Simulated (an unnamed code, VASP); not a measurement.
TeF: VASP beside the unnamed code

```
CELL_PARAMETERS angstrom
3.26437 0.00000 0.00000
0.00000 3.26437 0.00000
0.00000 0.00000 3.26437
ATOMIC_POSITIONS crystal
Te 0.50000 0.50000 0.50000
F 0.00000 0.00000 0.00000
```

Change from the starting cell: species swapped into the ZnAu type (Pm-3m, No. 221).

Alike in both runs: functional PBE; k mesh 18 × 18 × 18; occupations gaussian, width 0.1 eV; no spin polarisation.

The unnamed code relaxed the structure, and its values are those at the end. VASP's run is a single point on that final structure, the one shown.

|  | VASP | unnamed code |
| --- | --- | --- |
| version | VASP 6.6.1 | unnamed code |
| potentials or method | VASP PAW PBE potentials, release 64 (Te, F) | scalar-relativistic, plane waves, PAW |
| plane-wave cutoff (eV) | 520 | 420 |
| valence electrons in the cell | 13 | 23 |

The unnamed code gave:

```
gap on the k mesh at the Fermi level (eV) : none
pressure (GPa)                            : 0.0
```

Q: Estimate VASP's values.

A: gap on the k mesh at the Fermi level (eV): none; pressure (GPa): -0.4.

A gap of «none» marks a metal or a gap that the smearing closes. VASP's potentials hold 13 valence electrons a cell and the unnamed code's 23, so a difference there can come from the potentials and not from the codes.

Spin-orbit coupling is off throughout.

Run times:

- unnamed code: 25 s of wall time on 1 thread of an Arm Neoverse V2, started by `dft run input.yaml --threads 1 --pin off --max-ram 2560MiB --backend cpu --events-out ev --progress --plain --runs-dir out`.

Each time is that of a single run on a shared host, so it is rough. The unnamed code's time covers its whole relaxation, of 4 steps. The unnamed code was a development build.
